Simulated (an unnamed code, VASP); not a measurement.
# One calculation of ZnO, two programs

```
Zn O
1.0
     3.18718    0.00000    0.00000
    -1.59359    2.76018    0.00000
     0.00000    0.00000    5.15319
Zn O
2 2
Cartesian
  0.0000 1.8401 0.0095
  1.5936 0.9201 2.5861
  0.0000 1.8401 2.0760
  1.5936 0.9201 4.6526
```

Alike in both runs: task single point; functional LDA; k mesh 12 × 12 × 6; occupations gaussian, width 0.05 eV; no spin polarisation.

```csv
,VASP,unnamed code
version,VASP 6.6.1,unnamed code
potentials or method,"VASP PAW LDA potentials, release 64 (Zn, O), cutoff 520 eV","scalar-relativistic, plane waves, PAW"
valence electrons in the cell,36,36
```

VASP gave:

| Item | Value |
| --- | --- |
| gap on the k mesh at the Fermi level (eV) | 0.82 |
| least direct gap on the mesh (eV) | 0.82 |
| pressure (GPa) | 2.2 |
| traceless stress, the component that is largest in VASP (GPa) | -6.78 |
| rms of the force components (eV/Å) | 0.344 |

Task: What did the unnamed code give for the same quantities?

Result: gap on the k mesh at the Fermi level (eV): 0.81; least direct gap on the mesh (eV): 0.81; pressure (GPa): 1.0; traceless stress, the component that is largest in VASP (GPa): -6.28; rms of the force components (eV/Å): 0.326.

LDA's correlation is that of Perdew and Zunger in VASP and of Perdew and Wang (1992) in the unnamed code. Atom by atom the forces differ by 0.017 eV/Å (rms over components).

Run times:

- unnamed code: 30 s of wall time on 1 thread of an Arm Neoverse N1, started by `dft run input.yaml --threads 1 --pin off --max-ram 2048MiB --backend cpu --events-out ev --progress --plain --runs-dir out`.

Each time is that of a single run on a host shared with other jobs, which can slow it. A run may also have computed things that aren't shown. The unnamed code was a development build.
